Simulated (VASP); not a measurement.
# WSe2 (Cmcm) in VASP: further runs

Runs on WSe2. Level: PBE. Tasks: single point.

Program: VASP 6.6.1. These are calculated values, not measurements. Logs are shortened: lines on timing, memory, paths and dates and some standing lists are left out, and cuts for length are marked.

## Step 1: The cell of the first run

The typed cell holds 12 atoms: a = 3.250 Å, b = 5.629 Å, c = 12.826 Å, α = 90.00°, β = 90.00°, γ = 90.00°.

## Step 2: Single point, PBE

Contents of INCAR:

```
PREC = Accurate
ENCUT = 500
EDIFF = 1E-6
ISMEAR = 0
SIGMA = 0.01
LREAL = False
LASPH = True
NELM = 120
ALGO = Normal
ISIF = 2
LWAVE = False
LCHARG = False
GGA = PE
NBANDS = 64
GGA_COMPAT = False
```

Contents of KPOINTS:

```
Automatic mesh
0
Gamma
  5 3 1
```

Contents of POSCAR:

```
WSe2
1.0
    3.2499273820      0.0000000284      0.0000000000
   -0.0000000492      5.6290393467      0.0000000000
    0.0000000000      0.0000000000     12.8261208300
W Se
4 8
Direct
    0.0000000000      0.6665863453      0.7500000000
    0.5000000000      0.1665863453      0.7500000000
    0.0000000000      0.3334136547      0.2500000000
    0.5000000000      0.8334136547      0.2500000000
    0.0000000000      0.3332323730      0.8819060083
    0.5000000000      0.8332323730      0.8819060083
    0.0000000000      0.6667676270      0.3819060083
    0.5000000000      0.1667676270      0.3819060083
    0.0000000000      0.3332323730      0.6180939917
    0.5000000000      0.8332323730      0.6180939917
    0.0000000000      0.6667676270      0.1180939917
    0.5000000000      0.1667676270      0.1180939917
```

Potentials or basis: VASP PAW PBE potentials, release 64 (W_sv, Se).

On the command line:

```sh
$ cat potpaw_PBE.64/W_sv/POTCAR potpaw_PBE.64/Se/POTCAR > POTCAR
$ mpirun -np 1 vasp_std > vasp.out
```

OUTCAR:

```text
PREC = Accurate
   ENCUT = 500
   EDIFF = 1E-6
   ISMEAR = 0
   LREAL = False
   LASPH = True
   NELM = 120
   ISIF = 2
   GGA = PE

 ion  position               nearest neighbor table
   1  0.000  0.667  0.750-   6 2.53  10 2.53   6 2.53  10 2.53   9 2.53   5 2.53   2 3.25   2 3.25
                             2 3.25   2 3.25
   2  0.500  0.167  0.750-   5 2.53   9 2.53   5 2.53   9 2.53   6 2.53  10 2.53   1 3.25   1 3.25
                             1 3.25   1 3.25
   3  0.000  0.333  0.250-   8 2.53  12 2.53   8 2.53  12 2.53  11 2.53   7 2.53   4 3.25   4 3.25
                             4 3.25   4 3.25
   4  0.500  0.833  0.250-   7 2.53  11 2.53   7 2.53  11 2.53   8 2.53  12 2.53   3 3.25   3 3.25
                             3 3.25   3 3.25
   5  0.000  0.333  0.882-   2 2.53   2 2.53   1 2.53
   6  0.500  0.833  0.882-   1 2.53   1 2.53   2 2.53
   7  0.000  0.667  0.382-   4 2.53   4 2.53   3 2.53
   8  0.500  0.167  0.382-   3 2.53   3 2.53   4 2.53
   9  0.000  0.333  0.618-   2 2.53   2 2.53   1 2.53
  10  0.500  0.833  0.618-   1 2.53   1 2.53   2 2.53
  11  0.000  0.667  0.118-   4 2.53   4 2.53   3 2.53
  12  0.500  0.167  0.118-   3 2.53   3 2.53   4 2.53

  LATTYP: Found a simple orthorhombic cell.
 ALAT       =     3.2499273820
 B/A-ratio  =     1.7320508076
 C/A-ratio  =     3.9465868995

  Lattice vectors:

 A1 = (   3.2499273820,   0.0000000284,   0.0000000000)
 A2 = (  -0.0000000492,   5.6290393467,   0.0000000000)
 A3 = (   0.0000000000,   0.0000000000,  12.8261208300)

Analysis of symmetry for initial positions (statically):
=====================================================================
 Subroutine PRICEL returns following result:

  LATTYP: Found a hexagonal cell.
 ALAT       =     3.2499273820
 C/A-ratio  =     3.9465868995

  Lattice vectors:

 A1 = (  -3.2499273820,  -0.0000000284,   0.0000000000)
 A2 = (   1.6249637156,  -2.8145196591,   0.0000000000)
 A3 = (   0.0000000000,   0.0000000000,  12.8261208300)

   2 primitive cells build up your supercell.

 Routine SETGRP: Setting up the symmetry group for a
 simple orthorhombic supercell.

 Subroutine GETGRP returns: Found  8 space group operations
 (whereof  4 operations were pure point group operations)
 out of a pool of  8 trial point group operations.

The static configuration has the point symmetry C_2h.
 The point group associated with its full space group is D_2h.

Analysis of symmetry for dynamics (positions and initial velocities):
=====================================================================
 Subroutine PRICEL returns following result:

  LATTYP: Found a hexagonal cell.
 ALAT       =     3.2499273820
 C/A-ratio  =     3.9465868995

  Lattice vectors:

 A1 = (  -3.2499273820,  -0.0000000284,   0.0000000000)
 A2 = (   1.6249637156,  -2.8145196591,   0.0000000000)
 A3 = (   0.0000000000,   0.0000000000,  12.8261208300)

   2 primitive cells build up your supercell.

 Routine SETGRP: Setting up the symmetry group for a
 simple orthorhombic supercell.

 Subroutine GETGRP returns: Found  8 space group operations
 (whereof  4 operations were pure point group operations)
 out of a pool of  8 trial point group operations.

The dynamic configuration has the point symmetry C_2h.
 The point group associated with its full space group is D_2h.

 Subroutine INISYM returns: Found  8 space group operations
 (whereof  4 operations are pure point group operations),
 and found     2 'primitive' translations

----------------------------------------------------------------------------------------

                                     Primitive cell

  volume of cell :     117.3203

  direct lattice vectors                    reciprocal lattice vectors
    -3.249927382 -0.000000028  0.000000000    -0.307699181 -0.177650209  0.000000000
     1.624963716 -2.814519659  0.000000000     0.000000003 -0.355300412  0.000000000
     0.000000000  0.000000000 12.826120830     0.000000000  0.000000000  0.077965896

  length of vectors
     3.249927382  3.249927382 12.826120830     0.355300412  0.355300412  0.077965896

  position of ions in fractional coordinates (direct lattice)
     0.333413655  0.666827309  0.750000000
     0.666586345  0.333172691  0.250000000
     0.666767627  0.333535254  0.881906008
     0.333232373  0.666464746  0.381906008
     0.666767627  0.333535254  0.618093992
     0.333232373  0.666464746  0.118093992

  ion indices of the primitive-cell ions
   primitive index   ion index
                 1           1
                 2           3
                 3           5
                 4           7
                 5           9
                 6          11

----------------------------------------------------------------------------------------

 KPOINTS: Automatic mesh

Automatic generation of k-mesh.
 Grid dimensions read from file:
 generate k-points for:    5    3    1

 Generating k-lattice:

  Cartesian coordinates                     Fractional coordinates (reciprocal lattice)
     0.061539837  0.000000001  0.000000000     0.200000000 -0.000000000  0.000000000
    -0.000000001  0.059216735  0.000000000     0.000000000  0.333333333  0.000000000
     0.000000000  0.000000000  0.077965896     0.000000000  0.000000000  1.000000000

  Length of vectors
     0.061539837  0.059216735  0.077965896

  Shift w.r.t. Gamma in fractional coordinates (k-lattice)
     0.000000000  0.000000000  0.000000000

 Subroutine IBZKPT returns following result:
 ===========================================

 Found      6 irreducible k-points:

 Following reciprocal coordinates:
            Coordinates               Weight
  0.000000  0.000000  0.000000      1.000000
  0.200000  0.000000  0.000000      2.000000
  0.400000  0.000000  0.000000      2.000000
  0.000000  0.333333  0.000000      2.000000
  0.200000  0.333333  0.000000      4.000000
  0.400000  0.333333  0.000000      4.000000
   k-points           NKPTS =      6   k-points in BZ     NKDIM =      6   number of bands    NBANDS=     64
   number of dos      NEDOS =    301   number of ions     NIONS =     12
   total plane-waves  NPLWV =  96768
   dimension x,y,z NGX =    24 NGY =   42 NGZ =   96
   dimension x,y,z NGXF=    48 NGYF=   84 NGZF=  192
   ions per type =               4   8
   NGX,Y,Z   is equivalent  to a cutoff of  12.28, 12.40, 12.44 a.u.
   NGXF,Y,Z  is equivalent  to a cutoff of  24.55, 24.81, 24.89 a.u.
 SYSTEM =  unknown system
   PREC   = accura    normal or accurate (medium, high low for compatibility)
   ISTART =      0    job   : 0-new  1-cont  2-samecut
   ICHARG =      2    charge: 1-file 2-atom 10-const
   ISPIN  =      1    spin polarized calculation?
   LNONCOLLINEAR =      F non collinear calculations
   LSORBIT =      F    spin-orbit coupling
   LASPH  =      T    aspherical Exc in radial PAW
   ENCUT  =  500.0 eV  36.75 Ry    6.06 a.u.   5.93 10.26 23.38*2*pi/ulx,y,z
   NELM   =    120;   NELMIN=  2; NELMDL= -5     # of ELM steps
   EDIFF  = 0.1E-05   stopping-criterion for ELM
   LREAL  =      F    real-space projection
   EDIFFG = 0.1E-04   stopping-criterion for IOM
   NSW    =      0    number of steps for IOM
   IBRION =     -1    ionic relax: 0-MD 1-quasi-New 2-CG
   NFREE  =      0    steps in history (QN), initial steepest desc. (CG)
   ISIF   =      2    stress and relaxation
   ISYM   =      2    0-nonsym 1-usesym 2-fastsym
   POTIM  = 0.5000    time-step for ionic-motion
   TEBEG  =    0.0;   TEEND  =   0.0 temperature during run
   PSTRESS=    0.0 pullay stress
   NELECT =     104.0000    total number of electrons
   NUPDOWN=      -1.0000    fix difference up-down
   EMIN   =  10.00;   EMAX   =-10.00  energy-range for DOS
   EFERMI =   0.00;   METHOD = LEGACY
   ISMEAR =     0;   SIGMA  =   0.01  broadening in eV -4-tet -1-fermi 0-gaus
   EFERMI_NEDOS =   21; number of points for ismear=-14 and -15
   IALGO  =     38    algorithm
   IMIX   =      4    mixing-type and parameters
     AMIX     =   0.40;   BMIX     =  1.00
     AMIX_MAG =   1.60;   BMIX_MAG =  1.00
  volume/ion in A,a.u.               =      19.55       131.95
  Fermi-wavevector in a.u.,A,eV,Ry     =   1.248202  2.358760 21.197987  1.558008
  Thomas-Fermi vector in A             =   2.382299
   LORBIT       =      0    0 simple, 1 ext, 2 COOP (PROOUT), +10 PAW based schemes
   GGA     = PE    functional components
   LHFCALC =     F    Hartree Fock is set to
   AEXX    =    0.0000 exact exchange contribution
   IVDW    =     0    specifies the selected vdW correction
   LEPSILON=     F    determine dielectric tensor
   LRPA    =     F    only Hartree local field effects (RPA)
 non-spin polarized calculation
 Gauss-broadening in eV      SIGMA  =   0.01
  energy-cutoff  :      500.00
  volume of cell :      234.64
 maximum number of plane-waves:      5990
 NGX is ok and might be reduce to    24

 number of electron     103.9999984 magnetization

 Free energy of the ion-electron system (eV)
  ---------------------------------------------------
  ext. energy  EPLUGINS =         0.00000000
  ---------------------------------------------------
  free energy    TOTEN  =       -85.91985345 eV

  energy without entropy =      -85.91985345  energy(sigma->0) =      -85.91985345

 E-fermi :   6.7259     XC(G=0): -10.9700

 val. band max:        6.6326390703   @ k =   0.0000   0.0000   0.0000
 cond. band min:       7.5590655546   @ k =   0.4000   0.0000   0.0000
 fundamental gap:      0.9264264843
 Fermi energy:         6.7258969777

 k-point     1 :       0.0000    0.0000    0.0000
  band No.  band energies     occupation
      1     -67.6173      2.00000
      2     -67.6173      2.00000
      3     -67.6050      2.00000
      4     -67.6050      2.00000
      5     -31.9848      2.00000
      6     -31.9848      2.00000
[... 391 lines left out ...]
     63      10.1014      0.00000
     64      10.4060      0.00000

------------------------ aborting loop because EDIFF is reached ----------------------------------------

  FORCE on cell =-STRESS in cart. coord.  units (eV):
  Direction    XX          YY          ZZ          XY          YZ          ZX
  --------------------------------------------------------------------------------------
  -------------------------------------------------------------------------------------
  Total        9.8591421      9.7893938      8.4639653      0.0000000     -0.0000000      0.0000000
  in kB       67.3203618     66.8441053     57.7937914      0.0000000     -0.0000000      0.0000000
  external PRESSURE =      63.9860862 kB  Pullay stress =       0.0000000 kB

 VOLUME and BASIS-vectors are now :
 -----------------------------------------------------------------------------
  energy-cutoff  :      500.00
  volume of cell :      234.64
      direct lattice vectors                 reciprocal lattice vectors
     3.249927382  0.000000028  0.000000000     0.307699183  0.000000003  0.000000000
    -0.000000049  5.629039347  0.000000000    -0.000000002  0.177650206  0.000000000
     0.000000000  0.000000000 12.826120830     0.000000000  0.000000000  0.077965896

 POSITION                                       TOTAL-FORCE (eV/Angst)
 -----------------------------------------------------------------------------------
     -0.00000      3.75224      9.61959        -0.000000      0.000343     -0.000000
      1.62496      0.93772      9.61959        -0.000000      0.000343     -0.000000
     -0.00000      1.87680      3.20653         0.000000     -0.000343     -0.000000
      1.62496      4.69132      3.20653         0.000000     -0.000343     -0.000000
     -0.00000      1.87578     11.31143         0.000000     -0.000252      0.067063
      1.62496      4.69030     11.31143         0.000000     -0.000252      0.067063
     -0.00000      3.75326      4.89837        -0.000000      0.000252      0.067063
      1.62496      0.93874      4.89837        -0.000000      0.000252      0.067063
     -0.00000      1.87578      7.92775         0.000000     -0.000252     -0.067063
      1.62496      4.69030      7.92775         0.000000     -0.000252     -0.067063
     -0.00000      3.75326      1.51469        -0.000000      0.000252     -0.067063
      1.62496      0.93874      1.51469        -0.000000      0.000252     -0.067063
 -----------------------------------------------------------------------------------
    total drift:                                0.000000      0.000000     -0.000000

  FREE ENERGIE OF THE ION-ELECTRON SYSTEM (eV)
  ---------------------------------------------------
  free  energy   TOTEN  =       -85.9198534475 eV

  energy  without entropy=      -85.9198534475  energy(sigma->0) =      -85.91985345
```

Run time: 76 s. Hardware: 1 thread of Intel Xeon (Emerald Rapids), shared host; peak memory 0.32 GiB.

What came out:

```
Free energy            : -85.9199 eV
Pressure               : 6.4 GPa
Largest force          : 0.067 eV/Å
Band gap on the k mesh : 0.93 eV
```

Forces in eV/Å, atoms in the order of the input:
```
W    0.000  0.000  0.000
W    0.000  0.000  0.000
W    0.000  0.000  0.000
W    0.000  0.000  0.000
Se   0.000  0.000  0.067
Se   0.000  0.000  0.067
Se   0.000  0.000  0.067
Se   0.000  0.000  0.067
Se   0.000  0.000 -0.067
Se   0.000  0.000 -0.067
Se   0.000  0.000 -0.067
Se   0.000  0.000 -0.067
```

Stress tensor (GPa, compression positive):
```
6.73 0.00 0.00
0.00 6.68 0.00
0.00 0.00 5.78
```

Levels at points of the mesh, in eV from the valence-band top:
| k point | band 49 | band 50 | band 51 | band 52 | band 53 | band 54 | band 55 | band 56 |
| --- | --- | --- | --- | --- | --- | --- | --- | --- |
| (0.00, 0.00, 0.00) | -1.24 | -1.00 | -0.92 | 0.00 | 2.33 | 2.35 | 2.37 | 2.77 |

Caveat: the k points lie up to 0.49 Å⁻¹ apart; spin-orbit coupling is left out, which moves the levels of the heavy elements; this functional lacks dispersion, which binds layers or chains, so the pressure and a relaxed spacing across them are unreliable.

## Step 3: Single point, PBE

Changes to INCAR since step 2:

```diff
@@ -3,3 +3,3 @@
 EDIFF = 1E-6
-ISMEAR = 0
+ISMEAR = -1
 SIGMA = 0.01
```

Contents of KPOINTS:

```
regular mesh
0
Gamma
  5 3 1
```

POSCAR is that of step 2.

Potentials or basis: VASP PAW PBE potentials, release 64 (W_sv, Se).

On the command line:

```sh
$ cat potpaw_PBE.64/W_sv/POTCAR potpaw_PBE.64/Se/POTCAR > POTCAR
$ mpirun -np 1 vasp_std > vasp.out
```

Wall time 76 s (1 thread of Intel Xeon (Emerald Rapids), shared host); peak memory 0.32 GiB.

Results (log left out):

- Free energy: -85.9199 eV
- Pressure: 6.4 GPa
- Largest force: 0.067 eV/Å
- Band gap on the k mesh: 0.93 eV

Forces on the atoms (eV/Å):
```
W    0.000  0.000  0.000
W    0.000  0.000  0.000
W    0.000  0.000  0.000
W    0.000  0.000  0.000
Se   0.000  0.000  0.067
Se   0.000  0.000  0.067
Se   0.000  0.000  0.067
Se   0.000  0.000  0.067
Se   0.000  0.000 -0.067
Se   0.000  0.000 -0.067
Se   0.000  0.000 -0.067
Se   0.000  0.000 -0.067
```

Stress tensor (GPa, compression positive):
```
6.73 0.00 0.00
0.00 6.68 0.00
0.00 0.00 5.78
```

Levels at points of the mesh, in eV from the valence-band top:
```csv
k point,band 48,band 49,band 50,band 51,band 52,band 53,band 54,band 55,band 56,band 57
"(0.00, 0.00, 0.00)",-1.26,-1.24,-1.00,-0.92,0.00,2.33,2.35,2.37,2.77,2.77
```

Caveat: the k points lie up to 0.49 Å⁻¹ apart; spin-orbit coupling is left out, which moves the levels of the heavy elements; this functional lacks dispersion, which binds layers or chains, so the pressure and a relaxed spacing across them are unreliable.
